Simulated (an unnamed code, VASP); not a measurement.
BaTiO3 in VASP and in the unnamed code

```xyz
5
Lattice="4.0060 0.0000 0.0000 0.0000 4.0060 0.0000 0.0000 0.0000 4.0060" Properties=species:S:1:pos:R:3 pbc="T T T"
Ba    2.0030    2.0030    2.0030
Ti    0.0000    0.0000    0.0000
O     2.0030    0.0000    0.0000
O     0.0000    2.0030    0.0000
O     0.0000    0.0000    2.0030
```

Alike in both runs: task electric field gradients; functional PBEsol; k mesh 8 × 8 × 8; occupations fermi-dirac, width 0.02 eV; no spin polarisation.

|  | VASP | unnamed code |
| --- | --- | --- |
| version | VASP 6.6.1 | unnamed code |
| potentials or method | VASP PAW PBE potentials, release 64 (Ba_sv, Ti_sv, O_h) | plane-wave PAW, scalar-relativistic |
| plane-wave cutoff (eV) | 1000 | 420 |
| valence electrons in the cell | 40 | 40 |

|  | VASP | unnamed code | unnamed code less VASP |
| --- | --- | --- | --- |
| gap on the k mesh at the Fermi level (eV) | 1.70 | 1.76 | +0.063 |
| size of Vzz on the site where it differs most (V/Å²) | 23.1 | 24.0 | +0.85 |

VASP's potentials were made for PBE, not for PBEsol.

Neither program's run includes spin-orbit coupling.

Cost of the runs:

|  | VASP | unnamed code |
| --- | --- | --- |
| wall time | not given | 6.9 s |
| run on | 1 core | 1 thread |
| processor | AMD EPYC 7R13 (Zen 3) | Arm Neoverse V1 |
| launch command | `mpirun -np 1 vasp_std > vasp.out` | `dft run input.yaml --threads 1 --pin off --max-ram 3072MiB --backend cpu --events-out ev --progress --plain --runs-dir out` |

Each time is that of a single run on a shared host, so it is rough. A run may also have computed things that aren't shown. The unnamed code was a development build. These times show the scale of the cost.
